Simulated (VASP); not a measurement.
# Ni (Fd-3m) in VASP: single point with BLYP

Aim: the single point of Ni with BLYP.

All numbers are computed with VASP 6.6.1; they aren't measurements. Logs are shortened: lines on timing, memory, paths and dates and some standing lists are left out, and cuts for length are marked.

## (1) The cell of the first run

Symmetry: Fd-3m, No. 227, cubic system. Conventional cell: a = 5.044 Å, b = 5.044 Å, c = 5.044 Å, α = 90.00°, β = 90.00°, γ = 90.00°. Within 2.9 Å of Ni (site symmetry -43m) lie 4 Ni at 2.18 Å.

This isn't the form of Ni at room conditions, which is fcc.

## (2) Single point, BLYP (16.04 Å³/atom)

File INCAR:

```
SYSTEM = Ni
  PREC = Accurate
  ENCUT = 600
  EDIFF = 1E-6
  ISMEAR = -1
  SIGMA = 0.1
  LREAL = .False.
  LASPH = .True.
  NELM = 120
  ALGO = Normal
  ISIF = 2
  LWAVE = .False.
  LCHARG = .True.
  GGA = B5
  ALDAX = 1.0
  AGGAX = 1.0
  AGGAC = 1.0
  ALDAC = 0.0
  LELF = .True.
  LVHAR = .True.
  NBANDS = 17
  GGA_COMPAT = .False.
```

File KPOINTS:

```
regular mesh
0
Gamma
  12 12 12
  0 0 0
```

File POSCAR:

```
Ni
1.0
    0.0000000000      2.5219390009      2.5219390009
    2.5219390009      0.0000000000      2.5219390009
    2.5219390009      2.5219390009      0.0000000000
Ni
2
Direct
    0.1250000000      0.1250000000      0.1250000000
    0.8750000000      0.8750000000      0.8750000000
```

Potentials or basis: VASP PAW PBE potentials, release 64 (Ni).

On the command line:

```console
$ cat potpaw_PBE.64/Ni/POTCAR > POTCAR
$ mpirun -np 1 vasp_std > vasp.out
```

OUTCAR:

```text
SYSTEM = Ni
   PREC = Accurate
   ENCUT = 600
   EDIFF = 1E-6
   ISMEAR = -1
   LREAL = .False.
   LASPH = .True.
   NELM = 120
   ISIF = 2
   GGA = B5

 ion  position               nearest neighbor table
   1  0.125  0.125  0.125-   2 2.18   2 2.18   2 2.18   2 2.18
   2  0.875  0.875  0.875-   1 2.18   1 2.18   1 2.18   1 2.18

  LATTYP: Found a face centered cubic cell.
 ALAT       =     5.0438780018

  Lattice vectors:

 A1 = (   0.0000000000,   2.5219390009,   2.5219390009)
 A2 = (   2.5219390009,   0.0000000000,   2.5219390009)
 A3 = (   2.5219390009,   2.5219390009,   0.0000000000)

Analysis of symmetry for initial positions (statically):
=====================================================================
 Subroutine PRICEL returns:
 Original cell was already a primitive cell.

 Routine SETGRP: Setting up the symmetry group for a
 face centered cubic supercell.

 Subroutine GETGRP returns: Found 48 space group operations
 (whereof 12 operations were pure point group operations)
 out of a pool of 48 trial point group operations.

The static configuration has the point symmetry D_3d.
 The point group associated with its full space group is O_h .

Analysis of symmetry for dynamics (positions and initial velocities):
=====================================================================
 Subroutine PRICEL returns:
 Original cell was already a primitive cell.

 Routine SETGRP: Setting up the symmetry group for a
 face centered cubic supercell.

 Subroutine GETGRP returns: Found 48 space group operations
 (whereof 12 operations were pure point group operations)
 out of a pool of 48 trial point group operations.

The dynamic configuration has the point symmetry D_3d.
 The point group associated with its full space group is O_h .

 Subroutine INISYM returns: Found 48 space group operations
 (whereof 12 operations are pure point group operations),
 and found     1 'primitive' translations

----------------------------------------------------------------------------------------

                                     Primitive cell

  volume of cell :      32.0800

  direct lattice vectors                    reciprocal lattice vectors
     0.000000000  2.521939001  2.521939001    -0.198260148  0.198260148  0.198260148
     2.521939001  0.000000000  2.521939001     0.198260148 -0.198260148  0.198260148
     2.521939001  2.521939001  0.000000000     0.198260148  0.198260148 -0.198260148

  length of vectors
     3.566560339  3.566560339  3.566560339     0.343396650  0.343396650  0.343396650

  position of ions in fractional coordinates (direct lattice)
     0.125000000  0.125000000  0.125000000
     0.875000000  0.875000000  0.875000000

  ion indices of the primitive-cell ions
   primitive index   ion index
                 1           1
                 2           2

----------------------------------------------------------------------------------------

 KPOINTS: regular mesh

Automatic generation of k-mesh.
 Grid dimensions read from file:
 generate k-points for:   12   12   12

 Generating k-lattice:

  Cartesian coordinates                     Fractional coordinates (reciprocal lattice)
    -0.016521679  0.016521679  0.016521679     0.083333333  0.000000000  0.000000000
     0.016521679 -0.016521679  0.016521679     0.000000000  0.083333333  0.000000000
     0.016521679  0.016521679 -0.016521679     0.000000000  0.000000000  0.083333333

  Length of vectors
     0.028616387  0.028616387  0.028616387

  Shift w.r.t. Gamma in fractional coordinates (k-lattice)
     0.000000000  0.000000000  0.000000000

 Subroutine IBZKPT returns following result:
 ===========================================

 Found     72 irreducible k-points:

 Following reciprocal coordinates:
            Coordinates               Weight
  0.000000  0.000000  0.000000      1.000000
  0.083333  0.000000  0.000000      8.000000
  0.166667  0.000000  0.000000      8.000000
  0.250000  0.000000  0.000000      8.000000
  0.333333  0.000000  0.000000      8.000000
  0.416667  0.000000  0.000000      8.000000
[... 16 lines left out ...]
  0.500000  0.166667  0.000000     24.000000
 -0.416667  0.166667  0.000000     24.000000
 [... further k-points ...]
   k-points           NKPTS =     72   k-points in BZ     NKDIM =     72   number of bands    NBANDS=     17
   number of dos      NEDOS =    301   number of ions     NIONS =      2
   total plane-waves  NPLWV =  21952
   dimension x,y,z NGX =    28 NGY =   28 NGZ =   28
   dimension x,y,z NGXF=    56 NGYF=   56 NGZF=   56
   ions per type =               2
   NGX,Y,Z   is equivalent  to a cutoff of  13.05, 13.05, 13.05 a.u.
   NGXF,Y,Z  is equivalent  to a cutoff of  26.10, 26.10, 26.10 a.u.
 SYSTEM =  Ni
   PREC   = accura    normal or accurate (medium, high low for compatibility)
   ISTART =      0    job   : 0-new  1-cont  2-samecut
   ICHARG =      2    charge: 1-file 2-atom 10-const
   ISPIN  =      1    spin polarized calculation?
   LNONCOLLINEAR =      F non collinear calculations
   LSORBIT =      F    spin-orbit coupling
   LASPH  =      T    aspherical Exc in radial PAW
   ENCUT  =  600.0 eV  44.10 Ry    6.64 a.u.   7.12  7.12  7.12*2*pi/ulx,y,z
   NELM   =    120;   NELMIN=  2; NELMDL= -5     # of ELM steps
   EDIFF  = 0.1E-05   stopping-criterion for ELM
   LREAL  =      F    real-space projection
   EDIFFG = 0.1E-04   stopping-criterion for IOM
   NSW    =      0    number of steps for IOM
   IBRION =     -1    ionic relax: 0-MD 1-quasi-New 2-CG
   NFREE  =      0    steps in history (QN), initial steepest desc. (CG)
   ISIF   =      2    stress and relaxation
   ISYM   =      2    0-nonsym 1-usesym 2-fastsym
   POTIM  = 0.5000    time-step for ionic-motion
   TEBEG  =    0.0;   TEEND  =   0.0 temperature during run
   PSTRESS=    0.0 pullay stress
   NELECT =      20.0000    total number of electrons
   NUPDOWN=      -1.0000    fix difference up-down
   EMIN   =  10.00;   EMAX   =-10.00  energy-range for DOS
   EFERMI =   0.00;   METHOD = LEGACY
   ISMEAR =    -1;   SIGMA  =   0.10  broadening in eV -4-tet -1-fermi 0-gaus
   EFERMI_NEDOS =   21; number of points for ismear=-14 and -15
   IALGO  =     38    algorithm
   IMIX   =      4    mixing-type and parameters
     AMIX     =   0.40;   BMIX     =  1.00
     AMIX_MAG =   1.60;   BMIX_MAG =  1.00
  volume/ion in A,a.u.               =      16.04       108.24
  Fermi-wavevector in a.u.,A,eV,Ry     =   1.398536  2.642849 26.611667  1.955902
  Thomas-Fermi vector in A             =   2.521684
   LORBIT       =      0    0 simple, 1 ext, 2 COOP (PROOUT), +10 PAW based schemes
   GGA     = B5    functional components
   LHFCALC =     F    Hartree Fock is set to
   AEXX    =    0.0000 exact exchange contribution
   IVDW    =     0    specifies the selected vdW correction
   LEPSILON=     F    determine dielectric tensor
   LRPA    =     F    only Hartree local field effects (RPA)
 non-spin polarized calculation
  energy-cutoff  :      600.00
  volume of cell :       32.08
 maximum number of plane-waves:      1090
   NGX = 15   NGY = 15   NGZ = 15

 number of electron      19.9999979 magnetization

 Free energy of the ion-electron system (eV)
  ---------------------------------------------------
  ext. energy  EPLUGINS =         0.00000000
  ---------------------------------------------------
  free energy    TOTEN  =        -7.38594709 eV

  energy without entropy =       -7.17787203  energy(sigma->0) =       -7.28190956

 E-fermi :   5.2701     XC(G=0): -10.2090

 val. band max:        5.2673571602   @ k =   0.2500   0.1667   0.0833
 cond. band min:       5.2701202803   @ k =   0.4167   0.1667   0.0833
 fundamental gap:      0.0027631202
 Fermi energy:         5.2701117912

 k-point     1 :       0.0000    0.0000    0.0000
  band No.  band energies     occupation
      1      -1.1607      2.00000
      2       2.5689      2.00000
      3       2.5689      2.00000
      4       2.6458      2.00000
      5       2.6458      2.00000
      6       2.6458      2.00000
[... 9 lines left out ...]
     16      18.0149      0.00000
     17      18.0149      0.00000

 k-point     2 :       0.0833    0.0000    0.0000
  band No.  band energies     occupation
      1      -1.0341      2.00000
      2       2.4891      2.00000
      3       2.4891      2.00000
      4       2.6506      2.00000
      5       2.7516      2.00000
      6       2.7516      2.00000
[... 9 lines left out ...]
     16      18.8684      0.00000
     17      18.9575      0.00000

 k-point     3 :       0.1667    0.0000    0.0000
  band No.  band energies     occupation
      1      -0.6616      2.00000
      2       2.4257      2.00000
      3       2.4257      2.00000
      4       2.6693      2.00000
      5       2.8757      2.00000
      6       2.8757      2.00000
[... 9 lines left out ...]
     16      19.6977      0.00000
     17      19.6977      0.00000

 k-point     4 :       0.2500    0.0000    0.0000
  band No.  band energies     occupation
      1      -0.0706      2.00000
      2       2.4151      2.00000
      3       2.4151      2.00000
      4       2.7090      2.00000
      5       2.9379      2.00000
      6       2.9379      2.00000
[... 9 lines left out ...]
     16      19.5234      0.00000
     17      19.5234      0.00000

 k-point     5 :       0.3333    0.0000    0.0000
  band No.  band energies     occupation
      1       0.6693      2.00000
      2       2.4585      2.00000
      3       2.4585      2.00000
      4       2.7537      2.00000
      5       2.9074      2.00000
      6       2.9074      2.00000
[... 9 lines left out ...]
     16      18.9866      0.00000
     17      18.9866      0.00000

 k-point     6 :       0.4167    0.0000    0.0000
  band No.  band energies     occupation
      1       1.3857      2.00000
      2       2.5481      2.00000
      3       2.5481      2.00000
      4       2.7248      2.00000
      5       2.8061      2.00000
      6       2.8061      2.00000
[... 9 lines left out ...]
     16      18.6073      0.00000
     17      18.6073      0.00000

 k-point     7 :       0.5000    0.0000    0.0000
  band No.  band energies     occupation
      1       1.7247      2.00000
      2       2.6485      2.00000
      3       2.6485      2.00000
      4       2.6538      2.00000
      5       2.6980      2.00000
      6       2.6980      2.00000
[... 9 lines left out ...]
     16      18.4758      0.00000
     17      18.4758      0.00000

 k-point     8 :       0.0833    0.0833    0.0000
  band No.  band energies     occupation
      1      -0.9917      2.00000
      2       2.3954      2.00000
      3       2.6162      2.00000
      4       2.6559      2.00000
      5       2.6559      2.00000
      6       2.8295      2.00000
[... 9 lines left out ...]
     16      19.9380      0.00000
     17      20.0924      0.00000
[... 203 lines left out ...]
      1      -0.4916      2.00000
      2       2.2117      2.00000
      3       2.6786      2.00000
      4       2.6786      2.00000
      5       2.7544      2.00000
      6       3.0462      2.00000
[... 9 lines left out ...]
     16      17.9246      0.00000
     17      22.1910      0.00000

 k-point    20 :       0.2500    0.1667    0.0000
  band No.  band energies     occupation
      1      -0.0495      2.00000
      2       2.1529      2.00000
      3       2.6690      2.00000
      4       2.6894      2.00000
      5       2.8601      2.00000
      6       3.1486      2.00000
[... 9 lines left out ...]
     16      17.5417      0.00000
     17      22.5779      0.00000

 k-point    21 :       0.3333    0.1667    0.0000
  band No.  band energies     occupation
      1       0.5833      2.00000
      2       2.1460      2.00000
      3       2.6764      2.00000
      4       2.6931      2.00000
      5       2.9104      2.00000
      6       3.1811      2.00000
[... 9 lines left out ...]
     16      18.6763      0.00000
     17      22.0304      0.00000

 k-point    22 :       0.4167    0.1667    0.0000
  band No.  band energies     occupation
      1       1.3000      2.00000
      2       2.1786      2.00000
      3       2.6722      2.00000
      4       2.6750      2.00000
      5       2.9232      2.00000
      6       3.1230      2.00000
[... 9 lines left out ...]
     16      20.2179      0.00000
     17      21.2474      0.00000

 k-point    23 :       0.5000    0.1667    0.0000
  band No.  band energies     occupation
      1       1.8774      2.00000
      2       2.2116      2.00000
      3       2.6054      2.00000
      4       2.6242      2.00000
      5       2.9812      2.00000
      6       3.0454      2.00000
[... 9 lines left out ...]
     16      20.6090      0.00000
     17      21.1757      0.00000

 k-point    24 :      -0.4167    0.1667    0.0000
  band No.  band energies     occupation
      1       1.9382      2.00000
      2       2.3281      2.00000
      3       2.4899      2.00000
      4       2.6252      2.00000
      5       2.9396      2.00000
      6       3.0849      2.00000
[... 9 lines left out ...]
     16      20.1539      0.00000
     17      21.0817      0.00000

 [... further k-points ...]

------------------------ aborting loop because EDIFF is reached ----------------------------------------

  FORCE on cell =-STRESS in cart. coord.  units (eV):
  Direction    XX          YY          ZZ          XY          YZ          ZX
  --------------------------------------------------------------------------------------
  -------------------------------------------------------------------------------------
  Total        1.5611901      1.5611901      1.5611901      0.0000000     -0.0000000      0.0000000
  in kB       77.9709163     77.9709163     77.9709163      0.0000000     -0.0000000      0.0000000
  external PRESSURE =      77.9709163 kB  Pullay stress =       0.0000000 kB

 VOLUME and BASIS-vectors are now :
 -----------------------------------------------------------------------------
  energy-cutoff  :      600.00
  volume of cell :       32.08
      direct lattice vectors                 reciprocal lattice vectors
     0.000000000  2.521939001  2.521939001    -0.198260148  0.198260148  0.198260148
     2.521939001  0.000000000  2.521939001     0.198260148 -0.198260148  0.198260148
     2.521939001  2.521939001  0.000000000     0.198260148  0.198260148 -0.198260148

 POSITION                                       TOTAL-FORCE (eV/Angst)
 -----------------------------------------------------------------------------------
      0.63048      0.63048      0.63048         0.000000      0.000000      0.000000
      4.41339      4.41339      4.41339        -0.000000     -0.000000     -0.000000
 -----------------------------------------------------------------------------------
    total drift:                                0.000000      0.000000     -0.000000

  FREE ENERGIE OF THE ION-ELECTRON SYSTEM (eV)
  ---------------------------------------------------
  free  energy   TOTEN  =        -7.3859470861 eV

  energy  without entropy=       -7.1778720259  energy(sigma->0) =       -7.28190956
```

It took 43 s on 1 thread of Intel Xeon 8481C, shared host; peak memory 0.18 GiB.

Results:

```yaml
Free_energy: -7.3859 eV
Pressure: 7.8 GPa
Band_gap_on_the_k_mesh: zero (bands 10 and 11 overlap by 0.32 eV)
```

Caveat: the cell stands under pressure; the PAW data sets were made with another functional, which shifts forces and pressure a little; the run has no spin polarisation.
